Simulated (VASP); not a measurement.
# Al9H in VASP: a series of runs

Runs on Al9H. Level: PBE. Tasks: single point.

Program: VASP 6.6.1. These are calculated values, not measurements. Logs are shortened: lines on timing, memory, paths and dates and some standing lists are left out, and cuts for length are marked.

**1. The cell of the first run**

The cell holds a slab with vacuum, 10 atoms: a = 2.854 Å, b = 9.808 Å, c = 21.790 Å, α = 90.00°, β = 90.00°, γ = 98.37°.

**2. Single point, PBE**

The input, INCAR:

```
SYSTEM = Al9H
  PREC = Accurate
  ENCUT = 520
  EDIFF = 1E-6
  ISMEAR = 0
  SIGMA = 0.1
  LREAL = .False.
  LASPH = .True.
  NELM = 60
  ALGO = Normal
  ISIF = 2
  LWAVE = .False.
  LCHARG = .True.
  LDIPOL = .True.
  IDIPOL = 3
  DIPOL = 0.5 0.5 0.315
  GGA = PE
  LELF = .True.
  LVHAR = .True.
  LVACPOTAV = .True.
  NBANDS = 25
```

The input, KPOINTS:

```
Automatic mesh
0
Gamma
  9 3 1
  0 0 0
```

The input, POSCAR:

```
Al9H
1.0
    2.8543223330      0.0000000000      0.0000000000
   -1.4271611665      9.7033329366      0.0000000000
    0.0000000000      0.0000000000     21.7902708969
Al H
9 1
Direct
    0.5324485604      0.0648971207      0.1835681630
    0.6709687938      0.3419375876      0.2292758741
    0.2986728405      0.5973456810      0.2384174163
    0.9263768872      0.8527537744      0.2475589585
    0.0639738222      0.1277383808      0.2937147080
    0.1995905480      0.4042696935      0.3452583266
    0.8288544886      0.6597110299      0.3524478004
    0.4526361687      0.9111292155      0.3607640453
    0.5925232094      0.1814597089      0.4034034702
    1.3425232094      0.9314597089      0.4983999946
```

Potentials or basis: VASP PAW PBE potentials, release 64 (Al, H).

Run with:

```console
cat potpaw_PBE.64/Al/POTCAR potpaw_PBE.64/H/POTCAR > POTCAR
mpirun -np 1 vasp_std > vasp.out
```

OUTCAR:

```text
SYSTEM = Al9H
   PREC = Accurate
   ENCUT = 520
   EDIFF = 1E-6
   ISMEAR = 0
   LREAL = .False.
   LASPH = .True.
   NELM = 60
   ISIF = 2
   GGA = PE

 ion  position               nearest neighbor table
   1  0.532  0.065  0.184-   5 2.86   5 2.86   2 2.87   4 2.87   4 2.87
   2  0.671  0.342  0.229-   1 2.87   3 2.87   3 2.87   5 2.89   5 2.89   6 2.96   6 2.97
   3  0.299  0.597  0.238-   4 2.87   4 2.87   2 2.87   2 2.87   7 2.93   7 2.93   6 2.99
   4  0.926  0.853  0.248-   5 2.85   3 2.87   3 2.87   1 2.87   1 2.87   8 2.90   8 2.91   7 2.96

   5  0.064  0.128  0.294-   9 2.83   9 2.83   4 2.85   1 2.86   1 2.86   2 2.89   2 2.89   6 2.91
                             8 2.93   8 2.93
   6  0.200  0.404  0.345-   7 2.86   7 2.87   9 2.88   9 2.89   5 2.91   2 2.96   2 2.97   3 2.99

   7  0.829  0.660  0.352-   8 2.83   8 2.83   6 2.86   6 2.87   3 2.93   3 2.93   4 2.96
   8  0.453  0.911  0.361-   9 2.78   7 2.83   7 2.83   4 2.90   4 2.91   5 2.93   5 2.93
   9  0.593  0.181  0.403-   8 2.78   5 2.83   5 2.83   6 2.88   6 2.89
  10  0.343  0.931  0.498-

  LATTYP: Found a base centered orthorhombic cell.
 ALAT       =     2.8543223330
 B/A-ratio  =     6.7990449603
 C/A-ratio  =     7.6341311018

  Lattice vectors:

 A1 = (   1.4271611665,  -9.7033329366,   0.0000000000)
 A2 = (   1.4271611665,   9.7033329366,   0.0000000000)
 A3 = (   0.0000000000,   0.0000000000,  21.7902708969)

Analysis of symmetry for initial positions (statically):
=====================================================================
 Subroutine PRICEL returns:
 Original cell was already a primitive cell.

 Routine SETGRP: Setting up the symmetry group for a
 base centered orthorhombic supercell.

 Subroutine GETGRP returns: Found  1 space group operations
 (whereof  1 operations were pure point group operations)
 out of a pool of  8 trial point group operations.

The static configuration has the point symmetry C_1 .

Analysis of symmetry for dynamics (positions and initial velocities):
=====================================================================
 Subroutine PRICEL returns:
 Original cell was already a primitive cell.

 Routine SETGRP: Setting up the symmetry group for a
 base centered orthorhombic supercell.

 Subroutine GETGRP returns: Found  1 space group operations
 (whereof  1 operations were pure point group operations)
 out of a pool of  8 trial point group operations.

The dynamic configuration has the point symmetry C_1 .

 Subroutine INISYM returns: Found  1 space group operations
 (whereof  1 operations are pure point group operations),
 and found     1 'primitive' translations

----------------------------------------------------------------------------------------

                                     Primitive cell

  volume of cell :     603.5129

  direct lattice vectors                    reciprocal lattice vectors
     2.854322333  0.000000000  0.000000000     0.350345856  0.051528686  0.000000000
    -1.427161166  9.703332937  0.000000000     0.000000000  0.103057373  0.000000000
     0.000000000  0.000000000 21.790270897     0.000000000  0.000000000  0.045892041

  length of vectors
     2.854322333  9.807724460 21.790270897     0.354114987  0.103057373  0.045892041

  position of ions in fractional coordinates (direct lattice)
     0.532448560  0.064897121  0.183568163
     0.670968794  0.341937588  0.229275874
     0.298672840  0.597345681  0.238417416
     0.926376887  0.852753774  0.247558959
     0.063973822  0.127738381  0.293714708
     0.199590548  0.404269693  0.345258327
     0.828854489  0.659711030  0.352447800
     0.452636169  0.911129215  0.360764045
     0.592523209  0.181459709  0.403403470
     0.342523209  0.931459709  0.498399995

  ion indices of the primitive-cell ions
   primitive index   ion index
                 1           1
                 2           2
                 3           3
                 4           4
                 5           5
                 6           6
                 7           7
                 8           8
                 9           9
[... 39 lines left out ...]
|                                                                             |
 -----------------------------------------------------------------------------

 WARNING: IBZKPT: internal override: KBLOWUP is changed to .FALSE.
      ... skipping the blow-up phase ...

 Subroutine IBZKPT returns following result:
 ===========================================

 Found     14 irreducible k-points:

 Following reciprocal coordinates:
            Coordinates               Weight
  0.000000  0.000000  0.000000      1.000000
  0.111111  0.000000  0.000000      2.000000
  0.222222  0.000000  0.000000      2.000000
  0.333333 -0.000000  0.000000      2.000000
  0.444444  0.000000  0.000000      2.000000
  0.000000  0.333333  0.000000      2.000000
  0.111111  0.333333  0.000000      2.000000
  0.222222  0.333333  0.000000      2.000000
  0.333333  0.333333  0.000000      2.000000
  0.444444  0.333333  0.000000      2.000000
 -0.444444  0.333333  0.000000      2.000000
 -0.333333  0.333333  0.000000      2.000000
 -0.222222  0.333333  0.000000      2.000000
 -0.111111  0.333333  0.000000      2.000000
   k-points           NKPTS =     14   k-points in BZ     NKDIM =     14   number of bands    NBANDS=     25
   number of dos      NEDOS =    301   number of ions     NIONS =     10
   total plane-waves  NPLWV = 311040
   dimension x,y,z NGX =    24 NGY =   80 NGZ =  162
   dimension x,y,z NGXF=    48 NGYF=  160 NGZF=  324
   ions per type =               9   1
   NGX,Y,Z   is equivalent  to a cutoff of  13.98, 13.56, 12.36 a.u.
   NGXF,Y,Z  is equivalent  to a cutoff of  27.96, 27.12, 24.72 a.u.
 SYSTEM =  Al9H
   PREC   = accura    normal or accurate (medium, high low for compatibility)
   ISTART =      0    job   : 0-new  1-cont  2-samecut
   ICHARG =      2    charge: 1-file 2-atom 10-const
   ISPIN  =      1    spin polarized calculation?
   LNONCOLLINEAR =      F non collinear calculations
   LSORBIT =      F    spin-orbit coupling
   LASPH  =      T    aspherical Exc in radial PAW
   ENCUT  =  520.0 eV  38.22 Ry    6.18 a.u.   5.31 18.24 40.52*2*pi/ulx,y,z
   NELM   =     60;   NELMIN=  2; NELMDL= -5     # of ELM steps
   EDIFF  = 0.1E-05   stopping-criterion for ELM
   LREAL  =      F    real-space projection
   EDIFFG = 0.1E-04   stopping-criterion for IOM
   NSW    =      0    number of steps for IOM
   IBRION =     -1    ionic relax: 0-MD 1-quasi-New 2-CG
   NFREE  =      0    steps in history (QN), initial steepest desc. (CG)
   ISIF   =      2    stress and relaxation
   ISYM   =      2    0-nonsym 1-usesym 2-fastsym
   POTIM  = 0.5000    time-step for ionic-motion
   TEBEG  =    0.0;   TEEND  =   0.0 temperature during run
   PSTRESS=    0.0 pullay stress
   NELECT =      28.0000    total number of electrons
   NUPDOWN=      -1.0000    fix difference up-down
   EMIN   =  10.00;   EMAX   =-10.00  energy-range for DOS
   EFERMI =   0.00;   METHOD = LEGACY
   ISMEAR =     0;   SIGMA  =   0.10  broadening in eV -4-tet -1-fermi 0-gaus
   EFERMI_NEDOS =   21; number of points for ismear=-14 and -15
   IALGO  =     38    algorithm
   IMIX   =      4    mixing-type and parameters
     AMIX     =   0.40;   BMIX     =  1.00
     AMIX_MAG =   1.60;   BMIX_MAG =  1.00
  volume/ion in A,a.u.               =      60.35       407.27
  Fermi-wavevector in a.u.,A,eV,Ry     =   0.588255  1.111640  4.708207  0.346043
  Thomas-Fermi vector in A             =   1.635447
   LORBIT       =      0    0 simple, 1 ext, 2 COOP (PROOUT), +10 PAW based schemes
   GGA     = PE    functional components
   LHFCALC =     F    Hartree Fock is set to
   AEXX    =    0.0000 exact exchange contribution
   IVDW    =     0    specifies the selected vdW correction
   LEPSILON=     F    determine dielectric tensor
   LRPA    =     F    only Hartree local field effects (RPA)
 non-spin polarized calculation
 Gauss-broadening in eV      SIGMA  =   0.10
  energy-cutoff  :      520.00
  volume of cell :      603.51
 maximum number of plane-waves:     16329
 NGX is ok and might be reduce to    24

 dipolmoment           0.000000      0.000000     -0.091808 electrons x Angstroem

 number of electron      28.0000000 magnetization

 dipolmoment           0.000000      0.000000      0.194116 electrons x Angstroem

 Free energy of the ion-electron system (eV)
  ---------------------------------------------------
  ext. energy  EPLUGINS =         0.00000000
  ---------------------------------------------------
  free energy    TOTEN  =       -31.77631288 eV

  energy without entropy =      -31.75604337  energy(sigma->0) =      -31.76617812

 E-fermi :  -1.5605     XC(G=0):  -3.6079

 val. band max:       -1.5813775002   @ k =   0.2222   0.3333   0.0000
 cond. band min:      -1.4056408178   @ k =  -0.2222   0.3333   0.0000
 fundamental gap:      0.1757366825
 Fermi energy:        -1.5604646143

 k-point     1 :       0.0000    0.0000    0.0000
  band No.  band energies     occupation
      1     -11.5893      2.00000
      2     -10.0424      2.00000
      3      -9.9306      2.00000
      4      -9.2920      2.00000
      5      -7.4510      2.00000
      6      -7.4179      2.00000
[... 381 lines left out ...]
     24       2.8033      0.00000
     25       2.9191      0.00000

------------------------ aborting loop because EDIFF is reached ----------------------------------------

  FORCE on cell =-STRESS in cart. coord.  units (eV):
  Direction    XX          YY          ZZ          XY          YZ          ZX
  --------------------------------------------------------------------------------------
  -------------------------------------------------------------------------------------
  Total       -7.8621787     -5.9706519     -1.3841475      1.0003843      0.3492490      0.2113177
  in kB      -20.8721370    -15.8506018     -3.6745688      2.6557725      0.9271697      0.5609960
  external PRESSURE =     -13.4657692 kB  Pullay stress =       0.0000000 kB

 VOLUME and BASIS-vectors are now :
 -----------------------------------------------------------------------------
  energy-cutoff  :      520.00
  volume of cell :      603.51
      direct lattice vectors                 reciprocal lattice vectors
     2.854322333  0.000000000  0.000000000     0.350345856  0.051528686  0.000000000
    -1.427161166  9.703332937  0.000000000     0.000000000  0.103057373  0.000000000
     0.000000000  0.000000000 21.790270897     0.000000000  0.000000000  0.045892041

 POSITION                                       TOTAL-FORCE (eV/Angst)
 -----------------------------------------------------------------------------------
      1.42716      0.62972      4.00000         0.014170      0.099092      0.033265
      1.42716      3.31793      4.99598         0.010947      0.118189     -0.018846
     -0.00000      5.79624      5.19518        -0.007335      0.004710     -0.018543
      1.42716      8.27455      5.39438        -0.005062     -0.188147     -0.264050
      0.00030      1.23949      6.40012        -0.033347     -0.049215      0.045736
     -0.00726      3.92276      7.52327         0.015958      0.123323      0.053650
      1.42430      6.40140      7.67993         0.000441     -0.080944      0.025550
     -0.00836      8.84099      7.86115        -0.043456     -0.119544      0.570130
      1.43228      1.76076      8.79027        -0.038132     -0.143749      0.305395
     -0.35167      9.03826     10.86027         0.085815      0.236287     -0.732287
 -----------------------------------------------------------------------------------
    total drift:                                0.000010      0.000051      0.000001

  FREE ENERGIE OF THE ION-ELECTRON SYSTEM (eV)
  ---------------------------------------------------
  free  energy   TOTEN  =       -31.7763128801 eV

  energy  without entropy=      -31.7560433678  energy(sigma->0) =      -31.76617812

 vacuum level on the upper side and lower side of the slab         3.949         2.681
```

Wall time 5 min (1 thread of AMD EPYC 9R45 (Zen 5), shared host); peak memory 0.66 GiB.

Results:

| Quantity | Value |
| --- | --- |
| Free energy | -31.7763 eV |
| Largest force | 0.774 eV/Å |
| Band gap on the k mesh | zero (bands 14 and 15 overlap by 0.68 eV) |

Forces in eV/Å, atoms in the order of the input:
```
Al   0.014  0.099  0.033
Al   0.011  0.118 -0.019
Al  -0.007  0.005 -0.019
Al  -0.005 -0.188 -0.264
Al  -0.033 -0.049  0.046
Al   0.016  0.123  0.054
Al   0.000 -0.081  0.026
Al  -0.043 -0.120  0.570
Al  -0.038 -0.144  0.305
H    0.086  0.236 -0.732
```

Levels at points of the mesh, in eV from the Fermi level:
| k point | band 11 | band 12 | band 13 | band 14 | band 15 | band 16 | band 17 | band 18 |
| --- | --- | --- | --- | --- | --- | --- | --- | --- |
| (0.00, 0.00, 0.00) | -1.93 | -1.84 | -1.43 | -1.22 | -0.32 | 1.03 | 2.02 | 2.15 |

**3. Single point, PBE**

The input, INCAR:

```
SYSTEM = Al9H
PREC = Accurate ; ENCUT = 520
EDIFF = 1E-7 ; ISMEAR = 0
SIGMA = 0.1 ; LREAL = .FALSE.
LASPH = .TRUE. ; NELM = 60
ALGO = Normal ; ISIF = 2
LWAVE = .FALSE. ; LCHARG = .FALSE.
LDIPOL = .TRUE. ; IDIPOL = 3
DIPOL = 0.5 0.5 0.321 ; GGA = PE
NBANDS = 25
```

The input, KPOINTS:

```
regular mesh
0
G
  9 3 1
  0 0 0
```

POSCAR: that of step 2 with these lines changed.

```diff
@@ -17,2 +17,2 @@
     0.5925232094      0.1814597089      0.4034034702
-    1.3425232094      0.9314597089      0.4983999946
+    1.3425232094      0.9314597089      0.5534704435
```

Potentials or basis: VASP PAW PBE potentials, release 64 (Al, H).

Run with:

```console
cat potpaw_PBE.64/Al/POTCAR potpaw_PBE.64/H/POTCAR > POTCAR
mpirun -np 1 vasp_std > vasp.out
```

Run time: 5.5 min. Hardware: 1 thread of AMD EPYC 9R45 (Zen 5), shared host; peak memory 0.64 GiB.

Results (log left out):

```yaml
Free_energy: -31.3545 eV
Largest_force: 0.259 eV/Å
Band_gap_on_the_k_mesh: zero (bands 14 and 15 overlap by 1.04 eV)
```

Forces in eV/Å, atoms in the order of the input:
```
Al   0.010  0.171  0.078
Al   0.001  0.069 -0.012
Al  -0.007 -0.004  0.004
Al  -0.004 -0.165 -0.200
Al  -0.006  0.019 -0.026
Al   0.013  0.083  0.047
Al   0.003 -0.111  0.016
Al  -0.001 -0.023  0.140
Al  -0.014 -0.069  0.063
H    0.005  0.029 -0.111
```

Levels at points of the mesh, in eV from the Fermi level:
```tsv
k point	band 11	band 12	band 13	band 14	band 15	band 16	band 17	band 18
(0.00, 0.00, 0.00)	-1.89	-1.63	-1.44	-1.14	-0.80	1.00	1.95	2.12
```

(Continued in part 2 of 2.)

The gap in the log of VASP goes by the Fermi energy; the results here count the filled bands.